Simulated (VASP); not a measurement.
A run of VASP 6.6.1 is set up as follows.

POSCAR

```
P
1.0
    2.1232645024      0.0000000000      0.0000000000
    0.0000000000      2.1232645024      0.0000000000
    0.0000000000      0.0000000000      2.1232645024
P
1
Direct
    0.0000000000      0.0000000000      0.0000000000
```

Contents of INCAR.step1:

```
ALGO = Normal
EDIFF = 1E-5
ENCUT = 550
GGA = PE
GGA_COMPAT = False
ISMEAR = 0
LASPH = True
LCHARG = False
LREAL = False
LWAVE = True
NBANDS = 8
NELM = 120
PREC = Accurate
SIGMA = 0.1
```

Contents of INCAR.step2:

```
ALGO = Normal
BPARAM = 11.95
CPARAM = 0.0093
EDIFF = 1E-6
ENCUT = 550
GGA_COMPAT = False
ISIF = 2
ISMEAR = 0
ISTART = 1
IVDW_NL = 2
LASPH = True
LCHARG = False
LMIXTAU = True
LREAL = False
LUSE_VDW = True
LWAVE = False
METAGGA = R2SCAN
NBANDS = 8
NELM = 120
PREC = Accurate
SIGMA = 0.1
```

The input KPOINTS:

```
k-points
0
Gamma
  20 20 20
```

Potentials or basis: VASP PAW PBE potentials, release 64 (P).

Launch:

```bash
$ cat potpaw_PBE.64/P/POTCAR > POTCAR
$ cp INCAR.step1 INCAR
$ mpirun -np 1 vasp_std > vasp.out
$ cp INCAR.step2 INCAR
$ mpirun -np 1 vasp_std > vasp.out
```

**Question.** What does it give for the band gap on the k mesh?

**Answer.** Zero (an odd number of electrons rules out a gap without spin polarisation).

**Question.** Estimate the pressure.

**Answer.** 118.0 GPa.

Caveat: the cell stands under pressure; the PAW data sets were made with another functional, which shifts forces and pressure a little; an odd number of electrons without spin polarisation forces a metal; a magnetic or distorted state may lie lower.

Timing: the VASP run behind this needed 42 s of wall time on one MPI rank of Intel Xeon 8259CL. The host was shared with other jobs.
